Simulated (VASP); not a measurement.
Wanted: the native input for a VASP 6.6.1 run.

* Task: single point
* Functional: PBEsol
* Potentials or basis: VASP PAW PBE potentials, release 64 (Ga_d, B, As)
* Cutoff: 500 eV
* k mesh: 6 × 6 × 4
* Occupations: gaussian, width 0.1 eV
* Spin: no spin polarisation
* Dipole correction: no
* Further INCAR settings: ALGO = Normal; EDIFF = 1e-06; NBANDS = 41

The structure of Ga3BAs4 lies in POSCAR:

```
Ga3BAs4
1.0
    0.0000000000      2.7104471181     -2.7104471181
   -2.7365596897     -5.4234589865     -2.7130118684
   -5.4749131265      2.7127548674      2.7127548674
Ga B As
3 1 4
Direct
    0.7538055476      0.5076110952      0.2636343246
    0.0005567431      0.0011134863     -0.0009955106
    0.2463515898      0.4927031796      0.7372058076
    0.5008585925      0.0017171850      0.5042070036
    0.9480444490      0.8960888981      0.3455310399
    0.1939244157      0.3878488313      0.0641632937
    0.4404828612      0.8809657225      0.7797820016
    0.6659758010      0.3319516020      0.5564720396
```

One way to write it, as run:

INCAR

```
PREC = Accurate
ENCUT = 500
EDIFF = 1E-6
ISMEAR = 0
SIGMA = 0.1
LREAL = False
LASPH = True
NELM = 120
ALGO = Normal
ISIF = 2
LWAVE = False
LCHARG = True
GGA = PS
LELF = True
LVHAR = True
NBANDS = 41
GGA_COMPAT = False
```

KPOINTS

```
Automatic mesh
0
Gamma
  6 6 4
```

Potentials or basis: VASP PAW PBE potentials, release 64 (Ga_d, B, As).

The run is started by

```bash
$ cat potpaw_PBE.64/Ga_d/POTCAR potpaw_PBE.64/B/POTCAR potpaw_PBE.64/As/POTCAR > POTCAR
$ mpirun -np 1 vasp_std > vasp.out
```

It gave:

```yaml
Pressure: 0.2 GPa
Largest_force: 0.038 eV/Å
Band_gap_on_the_k_mesh: 0.35 eV
```

Caveat: semilocal functionals underestimate gaps, and a narrow one can read as zero; the PAW data sets were made with another functional, which shifts forces and pressure a little.

It took 8 min on 1 thread of Oxide Virtual Turin-like Processor, with other jobs on the host, peak memory 0.37 GiB.
